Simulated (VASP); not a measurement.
NaH: single point with r2SCAN

NaH:

```
Na H
1.0
     0.00000    2.44000    2.44000
     2.44000    0.00000    2.44000
     2.44000    2.44000    0.00000
Na H
1 1
Direct
  0.00000 0.00000 0.00000
  0.50000 0.50000 0.50000
```

```
Program             : VASP 6.6.1
Task                : single point
Functional          : r2SCAN
Potentials or basis : VASP PAW PBE potentials, release 64 (Na_pv, H)
Cutoff              : 550 eV
k mesh              : 9 × 9 × 9
Occupations         : fermi-dirac, width 0.03 eV
Spin                : no spin polarisation
```

```yaml
Pressure: -1.3 GPa
Band_gap_on_the_k_mesh: 4.61 eV (least direct gap 5.29 eV)
```

Levels at points of the mesh, in eV from the valence-band top:
```csv
k point,band 1,band 2,band 3,band 4,band 5,band 6,band 7,band 8,band 9
"(0.00, 0.00, 0.00)",-22.90,-22.90,-22.90,-3.41,11.23,16.19,16.19,16.19,17.04
```

Run time: 37 s on 1 thread of Intel(R) Xeon(R) Platinum 8259CL CPU @ 2.50GHz (Skylake/Cascade Lake), with other jobs on the host, peak memory 0.16 GiB.

Caveat: the PAW data sets were made with another functional, which shifts forces and pressure a little; an odd mesh through Γ misses points on the zone boundary, where band edges can lie.
